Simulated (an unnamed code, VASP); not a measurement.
AlGa5Sb6: VASP beside the unnamed code

```xyz
12
Lattice="4.3997 -0.0074 0.0092 -2.2063 3.7946 -0.0337 0.0456 -0.1663 21.1161" Properties=species:S:1:pos:R:3 pbc="T T T"
Al    0.0504    2.4356    7.0192
Ga    2.1623    1.1975    3.5145
Ga    2.2241    1.1210   10.5330
Ga    2.2338    1.1254   17.5688
Ga   -0.0284    2.5037   -0.0657
Ga    0.0131    2.4772   14.0278
Sb    2.1992    1.2119    6.1446
Sb    2.2693    1.1162   13.2278
Sb    2.1948    1.1351   20.2284
Sb    0.0535    2.4767    2.6846
Sb    0.0554    2.5061    9.7035
Sb   -0.0051    2.4610   16.6799
```

Alike in both runs: task relaxation of cell and atoms; functional PBE; k mesh 6 × 6 × 1; occupations gaussian, width 0.2 eV; no spin polarisation.

```csv
,VASP,unnamed code
version,VASP 6.6.1,unnamed code
potentials or method,"VASP PAW PBE potentials, release 64 (Al, Ga_d, Sb)","scalar-relativistic, plane waves, PAW"
plane-wave cutoff (eV),600,420
valence electrons in the cell,98,158
```

The unnamed code gave:

```
relaxed volume (Å³/atom)                                                      : 30.06
relaxed length of the cell vector where the two differ most in proportion (Å) : 21.659
```

Problem. Estimate VASP's values.

Solution. Relaxed volume (Å³/atom): 30.13; relaxed length of the cell vector where the two differ most in proportion (Å): 21.686.

VASP's potentials hold 98 valence electrons a cell and the unnamed code's 158, so a difference there can come from the potentials and not from the codes.

Spin-orbit coupling is off throughout.

Cost of the runs:

- unnamed code: 112 s of wall time on 4 threads of an Arm Neoverse V2, started by `dft run input.yaml --threads 4 --pin off --max-ram 8192MiB --backend cpu --events-out ev --progress --plain --runs-dir out`.

Each run was timed once on a shared host, so it is rough. The unnamed code's time covers its whole relaxation, of 6 steps. The unnamed code was a development build.
